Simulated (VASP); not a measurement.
Write the native input for VASP 6.6.1 that does the following.

```yaml
Task: single point
Functional: PBE
Potentials_or_basis: VASP PAW PBE potentials, release 64 (Zr_sv, S)
Cutoff: 400 eV
k_mesh: 6 × 6 × 1
Occupations: gaussian, width 0.01 eV
Spin: no spin polarisation
Dipole_correction: yes
Further_INCAR_settings: ALGO = Normal; EDIFF = 1e-06; NBANDS = 19; NELMDL = -8
```

The structure of ZrS2 lies in POSCAR:

```
ZrS2
1.0
    3.5777665958      0.0000000000      0.0000000000
   -1.7888832979      3.0984367608      0.0000000000
    0.0000000000      0.0000000000     30.9315500032
Zr S
1 2
Direct
    0.3333333333      0.6666666667      0.2909650502
    0.6666666667      0.3333333333      0.3414957926
    0.6666666667      0.3333333333      0.2404343078
```

The input as run:

INCAR

```
ALGO     = Normal         # electronic algorithm
DIPOL    = 0.5 0.5 0.291
EDIFF    = 1E-6           # SCF threshold, eV
ENCUT    = 400            # plane-wave cutoff, eV
GGA      = PE             # functional
GGA_COMPAT= F            
IDIPOL   = 3            
ISIF     = 2              # what is computed and relaxed
ISMEAR   = 0              # smearing method
LASPH    = T              # aspherical terms in the spheres
LCHARG   = F              # write CHGCAR
LDIPOL   = T            
LREAL    = F              # projectors in reciprocal space
LWAVE    = F              # write WAVECAR
NBANDS   = 19             # bands
NELM     = 120            # most SCF steps
NELMDL   = -8           
PREC     = Accurate       # precision mode
SIGMA    = 0.01           # smearing width, eV
```

KPOINTS

```
k-points
0
Gamma
  6 6 1
```

Potentials or basis: VASP PAW PBE potentials, release 64 (Zr_sv, S).

The run is started by

```bash
$ cat potpaw_PBE.64/Zr_sv/POTCAR potpaw_PBE.64/S/POTCAR > POTCAR
$ mpirun -np 1 vasp_std > vasp.out
```

Results of the run:

| Property | Result |
| --- | --- |
| Largest force | 0.121 eV/Å |
| Band gap on the k mesh | 1.07 eV (least direct gap 1.22 eV) |

It took 46 s on 1 thread of Intel(R) Xeon(R) Platinum 8488C (Sapphire Rapids) (shared host), peak memory 0.33 GiB.
